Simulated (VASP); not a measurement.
## NaTlS2: single point with HSE06

The system is NaTlS2.

```
Na Tl S
1.0
     4.44268    0.00000    0.00000
    -2.22134    3.84747    0.00000
     0.00000    0.00000    7.70301
Na Tl S
1 1 2
Direct
  0.33333 0.66667 0.96743
  0.66667 0.33333 0.53517
  0.33333 0.66667 0.39685
  0.66667 0.33333 0.85055
```

This cell differs from its parent crystal: strain +5.0%.

```yaml
Program: VASP 6.6.1
Task: single point
Functional: HSE06
Potentials_or_basis: VASP PAW PBE potentials, release 64 (Na_pv, Tl_d, S)
Cutoff: 400 eV
k_mesh: 6 × 6 × 2
Occupations: fermi-dirac, width 0.02 eV
Spin: no spin polarisation
```

| Item | Value |
| --- | --- |
| Pressure | -3.1 GPa |
| Largest force | 0.196 eV/Å |
| Band gap on the k mesh | 0.47 eV |

Forces on the atoms (eV/Å):
```
Na   0.000  0.000 -0.033
Tl   0.000  0.000  0.121
S    0.000  0.000  0.108
S    0.000  0.000 -0.196
```

Stress tensor (GPa, compression positive):
```
-3.31  0.00  0.00
 0.00 -3.31  0.00
 0.00  0.00 -2.80
```

Levels at points of the mesh, in eV from the valence-band top:
| k point | band 12 | band 13 | band 14 | band 15 | band 16 | band 17 | band 18 | band 19 | band 20 | band 21 |
| --- | --- | --- | --- | --- | --- | --- | --- | --- | --- | --- |
| (0.00, 0.00, 0.00) | -1.12 | -1.12 | -0.60 | 0.00 | 0.00 | 0.47 | 5.13 | 6.33 | 6.33 | 7.59 |
| (0.50, 0.00, 0.00) | -2.27 | -1.85 | -1.41 | -1.09 | -0.19 | 2.37 | 5.24 | 6.73 | 7.30 | 7.45 |
| (0.00, 0.00, 0.50) | -1.13 | -1.11 | -1.11 | -0.01 | -0.01 | 1.00 | 5.27 | 6.29 | 6.29 | 6.78 |
| (0.50, 0.00, 0.50) | -2.22 | -1.83 | -1.46 | -0.86 | -0.23 | 2.32 | 4.70 | 6.49 | 7.56 | 7.78 |

Run time: 92 min on 1 thread of Intel Xeon 8259CL, on a shared host, peak memory 0.36 GiB.

Caveat: the cell differs from its parent crystal (strain +5.0%); the cell stands under tension; the PAW data sets were made with another functional, which shifts forces and pressure a little; spin-orbit coupling is left out, which moves the levels of the heavy elements.
